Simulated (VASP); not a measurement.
# NiSb (P6_3/mmc) in VASP: further runs, part 2 of 2

VASP 6.6.1. The steps go on from the part before.

**4. Single point, RPBE, collinear spin (18.12 Å³/atom)**

This run uses another cell than the first one, of 18.12 Å³/atom.

The input, INCAR:

```
ALGO = Normal
EDIFF = 1E-6
ENCUT = 520
GGA = RP
ISIF = 2
ISMEAR = 0
ISPIN = 2
LASPH = T
LCHARG = T
LELF = T
LMAXMIX = 4
LORBIT = 11
LREAL = F
LVHAR = T
LWAVE = F
MAGMOM = 0.05 0.05 0 0
NBANDS = 27
NELM = 150
PREC = Accurate
SIGMA = 0.05
```

The input, KPOINTS:

```
k-points
0
Gamma
  8 8 6
```

The input, POSCAR:

```
NiSb
1.0
    4.0086571358      0.0000000000      0.0000000000
   -2.0043285679      3.4715989147      0.0000000000
    0.0000000000      0.0000000000      5.2094285306
Ni Sb
2 2
Direct
    0.0000000000      0.0000000000      0.0000000000
    0.0000000000      0.0000000000      0.5000000000
    0.3333333333      0.6666666667      0.2500000000
    0.6666666667      0.3333333333      0.7500000000
```

Potentials or basis: VASP PAW PBE potentials, release 64 (Ni, Sb).

The run is started by

```
$ cat potpaw_PBE.64/Ni/POTCAR potpaw_PBE.64/Sb/POTCAR > POTCAR
$ mpirun -np 1 vasp_std > vasp.out
```

OUTCAR:

```text
EDIFF = 1E-6
   ENCUT = 520
   GGA = RP
   ISIF = 2
   ISMEAR = 0
   ISPIN = 2
   LASPH = T
   LORBIT = 11
   LREAL = F
   NELM = 150
   PREC = Accurate

 ion  position               nearest neighbor table
   1  0.000  0.000  0.000-   2 2.60   2 2.60   4 2.66   3 2.66   4 2.66   3 2.66   4 2.66   3 2.66

   2  0.000  0.000  0.500-   1 2.60   1 2.60   4 2.66   3 2.66   4 2.66   3 2.66   4 2.66   3 2.66

   3  0.333  0.667  0.250-   1 2.66   2 2.66   1 2.66   2 2.66   1 2.66   2 2.66   4 3.48   4 3.48
                             4 3.48   4 3.48   4 3.48   4 3.48
   4  0.667  0.333  0.750-   1 2.66   2 2.66   1 2.66   2 2.66   1 2.66   2 2.66   3 3.48   3 3.48
                             3 3.48   3 3.48   3 3.48   3 3.48

  LATTYP: Found a hexagonal cell.
 ALAT       =     4.0086571358
 C/A-ratio  =     1.2995445492

  Lattice vectors:

 A1 = (   4.0086571358,   0.0000000000,   0.0000000000)
 A2 = (  -2.0043285679,   3.4715989147,   0.0000000000)
 A3 = (   0.0000000000,   0.0000000000,   5.2094285306)

Analysis of symmetry for initial positions (statically):
=====================================================================
 Subroutine PRICEL returns:
 Original cell was already a primitive cell.

 Routine SETGRP: Setting up the symmetry group for a
 hexagonal supercell.

 Subroutine GETGRP returns: Found 24 space group operations
 (whereof 12 operations were pure point group operations)
 out of a pool of 24 trial point group operations.

The static configuration has the point symmetry D_3d.
 The point group associated with its full space group is D_6h.

Analysis of symmetry for dynamics (positions and initial velocities):
=====================================================================
 Subroutine PRICEL returns:
 Original cell was already a primitive cell.

 Routine SETGRP: Setting up the symmetry group for a
 hexagonal supercell.
[... 172 lines left out ...]
  free energy    TOTEN  =       -18.46489750 eV

  energy without entropy =      -18.46292336  energy(sigma->0) =      -18.46391043

 E-fermi :   9.3500     XC(G=0): -11.1736

 val. band max:        9.3456048594   @ k =   0.0000   0.0000   0.0000
 cond. band min:       9.3631997461   @ k =   0.3750   0.1250   0.0000
 fundamental gap:      0.0175948866
 Fermi energy:         9.3500486239

 spin component 1

 k-point     1 :       0.0000    0.0000    0.0000
  band No.  band energies     occupation
      1      -3.1755      1.00000
      2       1.0470      1.00000
      3       3.4588      1.00000
      4       5.6962      1.00000
      5       5.6962      1.00000
      6       6.4534      1.00000
[... 709 lines left out ...]
     26      20.1551      0.00000
     27      20.7091      0.00000

 [... further k-points ...]

 spin component 2

 k-point     1 :       0.0000    0.0000    0.0000
  band No.  band energies     occupation
      1      -3.1755      1.00000
      2       1.0470      1.00000
      3       3.4588      1.00000
      4       5.6962      1.00000
      5       5.6962      1.00000
      6       6.4534      1.00000
[... 709 lines left out ...]
     26      20.1551      0.00000
     27      20.7091      0.00000

 [... further k-points ...]

------------------------ aborting loop because EDIFF is reached ----------------------------------------

  FORCE on cell =-STRESS in cart. coord.  units (eV):
  Direction    XX          YY          ZZ          XY          YZ          ZX
  --------------------------------------------------------------------------------------
  -------------------------------------------------------------------------------------
  Total       -0.1145750     -0.1145750     -0.0187716     -0.0000000      0.0000000      0.0000000
  in kB       -2.5321058     -2.5321058     -0.4148515     -0.0000000      0.0000000      0.0000000
  external PRESSURE =      -1.8263544 kB  Pullay stress =       0.0000000 kB

 VOLUME and BASIS-vectors are now :
 -----------------------------------------------------------------------------
  energy-cutoff  :      520.00
  volume of cell :       72.50
      direct lattice vectors                 reciprocal lattice vectors
     4.008657136  0.000000000  0.000000000     0.249460098  0.144025854  0.000000000
    -2.004328568  3.471598915  0.000000000     0.000000000  0.288051709  0.000000000
     0.000000000  0.000000000  5.209428531     0.000000000  0.000000000  0.191959635

 POSITION                                       TOTAL-FORCE (eV/Angst)
 -----------------------------------------------------------------------------------
      0.00000      0.00000      0.00000         0.000000      0.000000      0.000000
      0.00000      0.00000      2.60471         0.000000      0.000000      0.000000
     -0.00000      2.31440      1.30236         0.000000     -0.000000     -0.000000
      2.00433      1.15720      3.90707        -0.000000      0.000000     -0.000000
 -----------------------------------------------------------------------------------
    total drift:                                0.000000      0.000000     -0.000000

  FREE ENERGIE OF THE ION-ELECTRON SYSTEM (eV)
  ---------------------------------------------------
  free  energy   TOTEN  =       -18.4648974972 eV

  energy  without entropy=      -18.4629233568  energy(sigma->0) =      -18.46391043

 total charge

# of ion       s       p       d       tot
------------------------------------------
    1        0.427   0.433   8.433   9.292
    2        0.427   0.433   8.433   9.292
    3        1.135   1.184   0.066   2.385
    4        1.135   1.184   0.066   2.385
--------------------------------------------------
tot          3.124   3.233  16.998  23.355

 magnetization (x)

# of ion       s       p       d       tot
------------------------------------------
    1       -0.000  -0.000   0.000   0.000
    2       -0.000  -0.000   0.000   0.000
    3       -0.000  -0.000   0.000  -0.000
    4       -0.000  -0.000   0.000  -0.000
--------------------------------------------------
tot         -0.000  -0.000   0.000  -0.000
```

OSZICAR:

```text
N       E                     dE             d eps       ncg     rms          rms(c)
DAV:   1     0.175226257821E+03    0.17523E+03   -0.11585E+04  4328   0.110E+03
DAV:   2    -0.890814772419E+01   -0.18413E+03   -0.17238E+03  4420   0.251E+02
DAV:   3    -0.194731473636E+02   -0.10565E+02   -0.10187E+02  5153   0.712E+01
DAV:   4    -0.197051503463E+02   -0.23200E+00   -0.23143E+00  5013   0.979E+00
DAV:   5    -0.197127934486E+02   -0.76431E-02   -0.76425E-02  5593   0.187E+00    0.126E+01
DAV:   6    -0.227526598995E+02   -0.30399E+01   -0.19966E+01  4997   0.743E+01    0.183E+01
DAV:   7    -0.185048673285E+02    0.42478E+01   -0.85537E+00  5236   0.526E+01    0.304E+00
DAV:   8    -0.185116262965E+02   -0.67590E-02   -0.72095E-01  6216   0.800E+00    0.258E+00
DAV:   9    -0.184645832923E+02    0.47043E-01   -0.16588E-01  5263   0.586E+00    0.487E-01
DAV:  10    -0.184648113967E+02   -0.22810E-03   -0.46607E-03  4918   0.604E-01    0.355E-01
DAV:  11    -0.184648488691E+02   -0.37472E-04   -0.69985E-04  4805   0.161E-01    0.887E-02
DAV:  12    -0.184648986961E+02   -0.49827E-04   -0.12200E-04  6233   0.110E-01    0.634E-02
DAV:  13    -0.184649019360E+02   -0.32398E-05   -0.13953E-05  4712   0.290E-02    0.447E-02
DAV:  14    -0.184648981757E+02    0.37602E-05   -0.11555E-05  5670   0.320E-02    0.762E-03
DAV:  15    -0.184648974972E+02    0.67847E-06   -0.23471E-06  4590   0.112E-02
   1 F= -.18464897E+02 E0= -.18463910E+02  d E =-.197414E-02  mag=    -0.0000
```

Wall time 3 min (1 thread of Intel Xeon Platinum 8259CL at 2.50GHz (Skylake/Cascade Lake), shared host); peak memory 0.28 GiB.

Results:

- Free energy: -18.4649 eV
- Pressure: -0.2 GPa
- Band gap on the k mesh: zero (filled and empty bands overlap)
- Net moment: 0.00 μB per cell
- Valence electrons inside the program's atomic spheres: Ni 9.29; Sb 2.38

Caveat: the PAW data sets were made with another functional, which shifts forces and pressure a little; spin-orbit coupling is left out, which moves the levels of the heavy elements.

**5. Single point, revPBE, collinear spin (18.35 Å³/atom)**

This run uses another cell than the first one, of 18.35 Å³/atom.

The input, INCAR:

```
ALGO = Normal ; EDIFF = 1E-7
ENCUT = 520 ; GGA = RE
ISIF = 2 ; ISMEAR = 0
ISPIN = 2 ; LASPH = T
LCHARG = T ; LELF = T
LMAXMIX = 4 ; LORBIT = 11
LREAL = F ; LVHAR = T
LWAVE = F ; MAGMOM = 0.05 0.05 0 0
NBANDS = 27 ; NELM = 150
PREC = Accurate ; SIGMA = 0.05
```

KPOINTS is that of step 4.

The input, POSCAR:

```
NiSb
1.0
    4.0255362495      0.0000000000      0.0000000000
   -2.0127681247      3.4862166560      0.0000000000
    0.0000000000      0.0000000000      5.2313636908
Ni Sb
2 2
Direct
    0.0000000000      0.0000000000      0.0000000000
    0.0000000000      0.0000000000      0.5000000000
    0.3333333333      0.6666666667      0.2500000000
    0.6666666667      0.3333333333      0.7500000000
```

The run is started by

```
$ cat potpaw_PBE.64/Ni/POTCAR potpaw_PBE.64/Sb/POTCAR > POTCAR
$ mpirun -np 1 vasp_std > vasp.out
```

Run time: 3.2 min. Hardware: 1 thread of Intel Xeon Platinum 8259CL at 2.50GHz (Skylake/Cascade Lake), shared host; peak memory 0.28 GiB.

The run converged. Its results:

| Property | Result |
| --- | --- |
| Free energy | -18.7987 eV |
| Pressure | -2.1 GPa |
| Band gap on the k mesh | zero (filled and empty bands overlap) |
| Net moment | 0.00 μB per cell |
| Valence electrons inside the program's atomic spheres | Ni 9.28; Sb 2.38 |

Stress tensor (GPa, compression positive):
```
-2.21  0.00  0.00
 0.00 -2.21  0.00
 0.00  0.00 -1.99
```

Levels at points of the mesh, in eV from the Fermi level:
Spin up:
```csv
k point,band 13,band 14,band 15,band 16,band 17,band 18
"(0.00, 0.00, 0.00)",0.01,0.55,0.55,2.30,2.30,3.05
"(0.50, 0.00, 0.00)",-1.41,-1.22,-1.16,-0.42,1.09,3.40
"(0.00, 0.00, 0.50)",0.09,0.09,1.93,1.93,1.93,1.93
"(0.50, 0.00, 0.50)",-1.60,-1.60,0.22,0.22,1.51,1.51
```
Spin down:
| k point | band 13 | band 14 | band 15 | band 16 | band 17 | band 18 |
| --- | --- | --- | --- | --- | --- | --- |
| (0.00, 0.00, 0.00) | 0.01 | 0.55 | 0.55 | 2.30 | 2.30 | 3.05 |
| (0.50, 0.00, 0.00) | -1.41 | -1.22 | -1.16 | -0.42 | 1.09 | 3.40 |
| (0.00, 0.00, 0.50) | 0.09 | 0.09 | 1.93 | 1.93 | 1.93 | 1.93 |
| (0.50, 0.00, 0.50) | -1.60 | -1.60 | 0.22 | 0.22 | 1.51 | 1.51 |

Caveat: the PAW data sets were made with another functional, which shifts forces and pressure a little; spin-orbit coupling is left out, which moves the levels of the heavy elements.

**6. Summary**

```csv
level,cell,gap on the mesh (eV),pressure (GPa),moment (μB)
RPBE,"a = 3.982, b = 3.982, c = 5.174 Å, angles 90.0, 90.0, 120.0°, 4 atoms",none,2.0,0.00
revPBE,"a = 3.999, b = 3.999, c = 5.197 Å, angles 90.0, 90.0, 120.0°, 4 atoms",none,-0.2,0.00
RPBE,"a = 4.009, b = 4.009, c = 5.209 Å, angles 90.0, 90.0, 120.0°, 4 atoms",none,-0.2,0.00
revPBE,"a = 4.026, b = 4.026, c = 5.231 Å, angles 90.0, 90.0, 120.0°, 4 atoms",none,-2.1,0.00
```

Alike in all rows: task single point; potentials or basis VASP PAW PBE potentials, release 64 (Ni, Sb); spin collinear; k mesh 8 × 8 × 6; cutoff (eV) 520; smearing gaussian 0.05 eV.

Caveats: the PAW data sets were made with another functional, which shifts forces and pressure a little; spin-orbit coupling is left out, which moves the levels of the heavy elements.

Absolute energies hang on the potentials; compare differences alone.

The gap in the log of VASP goes by the Fermi energy; the results here count the filled bands.